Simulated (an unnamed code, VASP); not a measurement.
## GaGe3 in VASP and in the unnamed code

```
Ge Ga
1.0
     0.00000    3.45491    3.38717
     3.45491    0.00000    3.38717
     3.45491    3.45491    0.00000
Ge Ga
3 1
Direct
  0.50000 0.50000 0.50000
  0.75000 0.75000 0.75000
  0.25000 0.25000 0.25000
  0.00000 0.00000 0.00000
```

Alike in both runs: functional PBEsol; k mesh 7 × 7 × 7; occupations fermi-dirac, width 0.05 eV; no spin polarisation.

|  | VASP | unnamed code |
| --- | --- | --- |
| version | VASP 6.6.1 | unnamed code |
| potentials or method | VASP PAW PBE potentials, release 64 (Ge_d, Ga_d), cutoff 500 eV | all-electron LAPW, scalar-relativistic |
| task | single point | band structure |

```tsv
	VASP	unnamed code	unnamed code less VASP
gap on the k mesh at the Fermi level (eV)	none	none	-
pressure (GPa)	-6.1	-5.9	+0.20
traceless stress, the component that is largest in VASP (GPa)	-0.19	-0.19	+0.004
```

VASP's potentials were made for PBE, not for PBEsol. A gap of «none» marks a metal or a gap that the smearing closes. The unnamed code ran all-electron here, and VASP with PAW potentials.

Cost of the runs:

- unnamed code: 19 s of wall time on 2 threads of an Arm Neoverse V2, started by `dft run input.yaml --threads 2 --pin off --max-ram 8192MiB --backend cpu --events-out ev --progress --plain --runs-dir out`.

Each run was timed once on a host shared with other jobs, which can slow it. A run may also have computed things that aren't shown. The unnamed code was a development build.
